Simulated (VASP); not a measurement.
# SnO in VASP: single point with PBE+D3(BJ)

Aim: the single point of SnO with PBE+D3(BJ).

All numbers are computed with VASP 6.6.1; they aren't measurements. Logs are shortened: lines on timing, memory, paths and dates and some standing lists are left out, and cuts for length are marked.

## Step 1: The cell of the first run

The cell holds a slab with vacuum, 8 atoms: a = 3.820 Å, b = 3.820 Å, c = 22.226 Å, α = 90.00°, β = 90.00°, γ = 90.00°.

## Step 2: Single point, PBE+D3(BJ)

Input file INCAR:

```
  PREC = Accurate
  ENCUT = 520
  EDIFF = 1E-6
  ISMEAR = 0
  SIGMA = 0.05
  LREAL = F
  LASPH = T
  NELM = 120
  ALGO = Normal
  ISIF = 2
  LWAVE = F
  LCHARG = T
  LDIPOL = T
  IDIPOL = 3
  DIPOL = 0.5 0.5 0.395
  GGA = PE
  IVDW = 12
  LELF = T
  LVHAR = T
  LVACPOTAV = T
  NBANDS = 50
  GGA_COMPAT = F
  NELMDL = -8
```

Input file KPOINTS:

```
regular mesh
0
Gamma
  7 7 1
```

Input file POSCAR:

```
SnO
1.0
    3.8201528543      0.0002954551      0.0000000000
   -0.0003145191      3.8201528528      0.0000000000
    0.0000000000      0.0000000000     22.2260743460
Sn O
4 4
Direct
    0.9999452911      0.9999452911      0.2024649036
    0.4999452911      0.4999452911      0.3087831466
    0.4999452911      0.4999452911      0.4820031197
    0.9999452911      0.9999452911      0.5883213627
    0.9999461074      0.4999461074      0.2556240251
    0.4999461074      0.9999461074      0.2556240251
    0.4999444748      0.9999444748      0.5351622412
    0.9999444748      0.4999444748      0.5351622412
```

Potentials or basis: VASP PAW PBE potentials, release 64 (Sn_d, O).

Run with:

```bash
$ cat potpaw_PBE.64/Sn_d/POTCAR potpaw_PBE.64/O/POTCAR > POTCAR
$ mpirun -np 1 vasp_std > vasp.out
```

OUTCAR:

```text
PREC = Accurate
   ENCUT = 520
   EDIFF = 1E-6
   ISMEAR = 0
   LREAL = F
   LASPH = T
   NELM = 120
   ISIF = 2
   GGA = PE
   IVDW = 12
   NELMDL = -8
 IVDW          = 12

 ion  position               nearest neighbor table
   1  1.000  1.000  0.202-   6 2.25   5 2.25   6 2.25   5 2.25   2 3.59   2 3.59   2 3.59   2 3.59

   2  0.500  0.500  0.309-   5 2.25   6 2.25   5 2.25   6 2.25   1 3.59   1 3.59   1 3.59   1 3.59

   3  0.500  0.500  0.482-   8 2.25   7 2.25   8 2.25   7 2.25   4 3.59   4 3.59   4 3.59   4 3.59

   4  1.000  1.000  0.588-   7 2.25   8 2.25   7 2.25   8 2.25   3 3.59   3 3.59   3 3.59   3 3.59

   5  1.000  0.500  0.256-   2 2.25   1 2.25   2 2.25   1 2.25
   6  0.500  1.000  0.256-   1 2.25   2 2.25   1 2.25   2 2.25
   7  0.500  1.000  0.535-   4 2.25   3 2.25   4 2.25   3 2.25
   8  1.000  0.500  0.535-   3 2.25   4 2.25   3 2.25   4 2.25

  LATTYP: Found a simple tetragonal cell.
 ALAT       =     3.8201528657
 C/A-ratio  =     5.8181112451

  Lattice vectors:

 A1 = (   3.8201528543,   0.0002954551,   0.0000000000)
 A2 = (  -0.0003145191,   3.8201528528,   0.0000000000)
 A3 = (   0.0000000000,   0.0000000000,  22.2260743460)

Analysis of symmetry for initial positions (statically):
=====================================================================
 Subroutine PRICEL returns:
 Original cell was already a primitive cell.

 Routine SETGRP: Setting up the symmetry group for a
 simple tetragonal supercell.

 Subroutine GETGRP returns: Found 16 space group operations
 (whereof  2 operations were pure point group operations)
 out of a pool of 16 trial point group operations.

The static configuration has the point symmetry C_1h.
 The point group associated with its full space group is D_4h.

Analysis of symmetry for dynamics (positions and initial velocities):
=====================================================================
 Subroutine PRICEL returns:
 Original cell was already a primitive cell.

 Routine SETGRP: Setting up the symmetry group for a
 simple tetragonal supercell.

 Subroutine GETGRP returns: Found 16 space group operations
 (whereof  2 operations were pure point group operations)
 out of a pool of 16 trial point group operations.

The dynamic configuration has the point symmetry C_1h.
 The point group associated with its full space group is D_4h.

[... 102 lines left out ...]
   ISYM   =      2    0-nonsym 1-usesym 2-fastsym
   POTIM  = 0.5000    time-step for ionic-motion
   TEBEG  =    0.0;   TEEND  =   0.0 temperature during run
   PSTRESS=    0.0 pullay stress
   NELECT =      80.0000    total number of electrons
   NUPDOWN=      -1.0000    fix difference up-down
   EMIN   =  10.00;   EMAX   =-10.00  energy-range for DOS
   EFERMI =   0.00;   METHOD = LEGACY
   ISMEAR =     0;   SIGMA  =   0.05  broadening in eV -4-tet -1-fermi 0-gaus
   EFERMI_NEDOS =   21; number of points for ismear=-14 and -15
   IALGO  =     38    algorithm
   IMIX   =      4    mixing-type and parameters
     AMIX     =   0.40;   BMIX     =  1.00
     AMIX_MAG =   1.60;   BMIX_MAG =  1.00
  volume/ion in A,a.u.               =      40.54       273.61
  Fermi-wavevector in a.u.,A,eV,Ry     =   1.026668  1.940121 14.341186  1.054047
  Thomas-Fermi vector in A             =   2.160573
   LORBIT       =      0    0 simple, 1 ext, 2 COOP (PROOUT), +10 PAW based schemes
   GGA     = PE    functional components
   LHFCALC =     F    Hartree Fock is set to
   AEXX    =    0.0000 exact exchange contribution
   IVDW    =    12    specifies the selected vdW correction
   LEPSILON=     F    determine dielectric tensor
   LRPA    =     F    only Hartree local field effects (RPA)
 non-spin polarized calculation
 Gauss-broadening in eV      SIGMA  =   0.05
  energy-cutoff  :      520.00
  volume of cell :      324.36
 maximum number of plane-waves:      8769
   NGX = 15   NGY = 15   NGZ = 83

 dipolmoment           0.000000      0.000000      0.000025 electrons x Angstroem

 number of electron      79.9999968 magnetization

 dipolmoment           0.000000      0.000000     -0.000003 electrons x Angstroem

 Free energy of the ion-electron system (eV)
  ---------------------------------------------------
  ext. energy  EPLUGINS =         0.00000000
  ---------------------------------------------------
  free energy    TOTEN  =       -45.02172652 eV

  energy without entropy =      -45.02172652  energy(sigma->0) =      -45.02172652

 E-fermi :   0.2032     XC(G=0):  -5.2621

 val. band max:       -0.0308191549   @ k =   0.1429   0.1429   0.0000
 cond. band min:       2.0220829176   @ k =   0.4286  -0.0000   0.0000
 fundamental gap:      2.0529020725
 Fermi energy:         0.2031935982

 k-point     1 :       0.0000    0.0000    0.0000
  band No.  band energies     occupation
      1     -21.0279      2.00000
      2     -21.0276      2.00000
      3     -20.6676      2.00000
      4     -20.6672      2.00000
      5     -20.6335      2.00000
      6     -20.6335      2.00000
[... 519 lines left out ...]
     49       5.7149      0.00000
     50       6.0034      0.00000

------------------------ aborting loop because EDIFF is reached ----------------------------------------

 Edisp (eV)   -1.26719

 E8    (eV) :    -0.5598

  FORCE on cell =-STRESS in cart. coord.  units (eV):
  Direction    XX          YY          ZZ          XY          YZ          ZX
  --------------------------------------------------------------------------------------
  -------------------------------------------------------------------------------------
  Total       0.45671     0.45671     1.50611    -0.00000     0.00000     0.00000
  in kB       2.25592     2.25592     7.43949    -0.00001     0.00000     0.00000
  external pressure =        3.98 kB  Pullay stress =        0.00 kB

 VOLUME and BASIS-vectors are now :
 -----------------------------------------------------------------------------
  energy-cutoff  :      520.00
  volume of cell :      324.36
      direct lattice vectors                 reciprocal lattice vectors
     3.820152854  0.000295455  0.000000000     0.261769629  0.000021552  0.000000000
    -0.000314519  3.820152853  0.000000000    -0.000020246  0.261769629  0.000000000
     0.000000000  0.000000000 22.226074346     0.000000000  0.000000000  0.044992201

 POSITION                                       TOTAL-FORCE (eV/Angst)
 -----------------------------------------------------------------------------------
      3.81963      3.82024      4.50000        -0.000000      0.000000     -0.082871
      1.90971      1.91002      6.86304        -0.000000      0.000000     -0.199463
      1.90971      1.91002     10.71304        -0.000000      0.000000      0.199463
      3.81963      3.82024     13.07607        -0.000000      0.000000      0.082871
      3.81979      1.91017      5.68152         0.000000     -0.000000     -0.014415
      1.90956      3.82009      5.68152        -0.000000      0.000000     -0.014415
      1.90955      3.82009     11.89456         0.000000     -0.000000      0.014415
      3.81978      1.91016     11.89456         0.000000      0.000000      0.014415
 -----------------------------------------------------------------------------------
    total drift:                               -0.000002     -0.000002     -0.000223

  FREE ENERGIE OF THE ION-ELECTRON SYSTEM (eV)
  ---------------------------------------------------
  free  energy   TOTEN  =       -46.2889126823 eV

  energy  without entropy=      -46.2889126823  energy(sigma->0) =      -46.28891268

 vacuum level on the upper side and lower side of the slab         4.959         4.959
```

Run time: 8.6 min. Hardware: 1 thread of Oxide Virtual Turin-like, shared host; peak memory 0.37 GiB.

What came out:

* Free energy: -46.2889 eV
* Largest force: 0.199 eV/Å
* Band gap on the k mesh: 2.05 eV (least direct gap 2.27 eV)
* Dispersion energy per atom: -0.158 eV

Forces on the atoms (eV/Å):
```
Sn   0.000  0.000 -0.083
Sn   0.000  0.000 -0.199
Sn   0.000  0.000  0.199
Sn   0.000  0.000  0.083
O    0.000  0.000 -0.014
O    0.000  0.000 -0.014
O    0.000  0.000  0.014
O    0.000  0.000  0.014
```

Levels at points of the mesh, in eV from the valence-band top:
```csv
k point,band 37,band 38,band 39,band 40,band 41,band 42,band 43,band 44
"(0.00, 0.00, 0.00)",-2.08,-2.08,-0.88,-0.06,2.39,2.72,2.73,3.92
```

Caveat: spin-orbit coupling is left out, which moves the levels of the heavy elements.
